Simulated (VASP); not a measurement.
# SiO2: single point with LDA

Crystal: SiO2.

```
Si O
1.0
     4.15684    0.00000    0.00000
     0.00000    4.15684    0.00000
     0.00000    0.00000    2.66131
Si O
2 4
Direct
  0.50000 0.50000 0.50000
  0.00000 0.00000 0.00000
  0.69449 0.69449 0.00000
  0.19449 0.80551 0.50000
  0.30551 0.30551 0.00000
  0.80551 0.19449 0.50000
```

```json
{
  "Program": "VASP 6.6.1",
  "Task": "single point",
  "Functional": "LDA",
  "Potentials or basis": "VASP PAW LDA potentials, release 64 (Si, O)",
  "Cutoff": "600 eV",
  "k mesh": "6 × 6 × 8",
  "Occupations": "gaussian, width 0.1 eV",
  "Spin": "no spin polarisation"
}
```

```json
{
 "Pressure": "0.3 GPa",
 "Largest force": "0.014 eV/Å",
 "Band gap on the k mesh": "5.80 eV"
}
```

Forces on the atoms (eV/Å):
```
Si   0.000  0.000  0.000
Si   0.000  0.000  0.000
O    0.010  0.010  0.000
O    0.010 -0.010  0.000
O   -0.010 -0.010  0.000
O   -0.010  0.010  0.000
```

Stress tensor (GPa, compression positive):
```
-0.07  0.00  0.00
 0.00 -0.07  0.00
 0.00  0.00  1.06
```

Levels at points of the mesh, in eV from the valence-band top:
```tsv
k point	band 12	band 13	band 14	band 15	band 16	band 17	band 18	band 19	band 20	band 21
(0.00, 0.00, 0.00)	-3.23	-2.56	-0.91	-0.91	0.00	5.80	6.44	8.37	8.37	10.73
(0.50, 0.00, 0.00)	-4.02	-2.76	-2.76	-1.09	-1.09	7.74	7.74	8.92	8.92	10.92
(0.50, 0.50, 0.00)	-3.37	-2.77	-2.77	-2.36	-2.36	7.40	7.40	9.94	9.94	13.12
(0.00, 0.00, 0.50)	-4.77	-3.24	-3.24	-2.77	-2.77	9.05	9.05	12.49	12.49	12.74
(0.50, 0.00, 0.50)	-4.14	-2.35	-2.35	-1.83	-1.83	8.70	8.70	9.85	9.85	12.00
(0.50, 0.50, 0.50)	-4.60	-1.80	-1.80	-1.61	-1.61	7.16	7.16	10.87	10.87	11.44
```

Wall time 38 s on 1 thread of Intel Xeon 8481C, on a shared host, peak memory 0.18 GiB.

A k mesh can miss the band edges.
